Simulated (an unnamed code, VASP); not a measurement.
## Mo in VASP and in the unnamed code

File INCAR:

```
  PREC = Accurate
  ENCUT = 520
  EDIFF = 1E-6
  ISMEAR = 0
  SIGMA = 0.15
  LREAL = False
  LASPH = True
  NELM = 100
  ALGO = Normal
  ISIF = 2
  LWAVE = False
  LCHARG = True
  GGA = CA
  LELF = True
  LVHAR = True
  NBANDS = 13
```

The input KPOINTS:

```
Automatic mesh
0
Gamma
  20 20 20
```

POSCAR

```
Mo
1.0
   -1.4986680873      1.4986680873      1.6697155323
    1.4986680873     -1.4986680873      1.6697155323
    1.4986680873      1.4986680873     -1.6697155323
Mo
1
Direct
    0.0000000000      0.0000000000      0.0000000000
```

Input for the unnamed code:

```yaml
crystal:
  lattice:
    - [-1.4986680873, 1.4986680873, 1.6697155323]
    - [1.4986680873, -1.4986680873, 1.6697155323]
    - [1.4986680873, 1.4986680873, -1.6697155323]
  atoms:
    - { symbol: Mo, position: [0.0, 0.0, 0.0] }
basis:
  ecutwfc: 420
kpoints:
  mp_grid: { grid: [20, 20, 20] }
hamiltonian:
  xc: lda
  pseudopotentials: { kind: paw, paw: { folder: soft_1 } }
scf:
  occupations: { method: gaussian, width: 0.15 }
output:
  forces: true
  stress: true
  eigenvalues: true
  write_density: true
  write_potential: true
  elf: true
  volumetric_format: npy
```

Change from the starting cell: strain +e along x and -e along y +0.0000, strain +e along z and -e/2 along x and y +0.0733.

Alike in both runs: task single point; functional LDA; k mesh 20 × 20 × 20; occupations gaussian, width 0.15 eV; no spin polarisation.

|  | VASP | unnamed code |
| --- | --- | --- |
| version | VASP 6.6.1 | unnamed code |
| potentials or method | VASP PAW LDA potentials, release 64 (Mo_sv), cutoff 520 eV | scalar-relativistic, plane waves, PAW |
| valence electrons in the cell | 14 | 14 |

The unnamed code gave:

```
gap on the k mesh at the Fermi level (eV)                     : none
pressure (GPa)                                                : 2.6
traceless stress, the component that is largest in VASP (GPa) : -20.08
```

Problem. What did VASP give for the same quantities?

Solution. gap on the k mesh at the Fermi level (eV): none; pressure (GPa): 3.8; traceless stress, the component that is largest in VASP (GPa): -20.08.

LDA's correlation is that of Perdew and Zunger in VASP and of Perdew and Wang (1992) in the unnamed code. A gap of «none» marks a metal or a gap that the smearing closes.

Cost of the runs:

|  | VASP | unnamed code |
| --- | --- | --- |
| wall time | not given | 15 s |
| run on | 1 core | 1 thread |
| processor | AMD EPYC 9R45 (Zen 5) | Arm Neoverse N1 |
| launch command | `mpirun -np 1 vasp_std > vasp.out` | `dft run input.yaml --threads 1 --pin off --max-ram 2048MiB --backend cpu --events-out ev --progress --plain --runs-dir out` |

Each time is that of a single run on a shared host, so it is rough. A run may also have computed things that aren't shown. The unnamed code was a development build. These times show the scale of the cost.
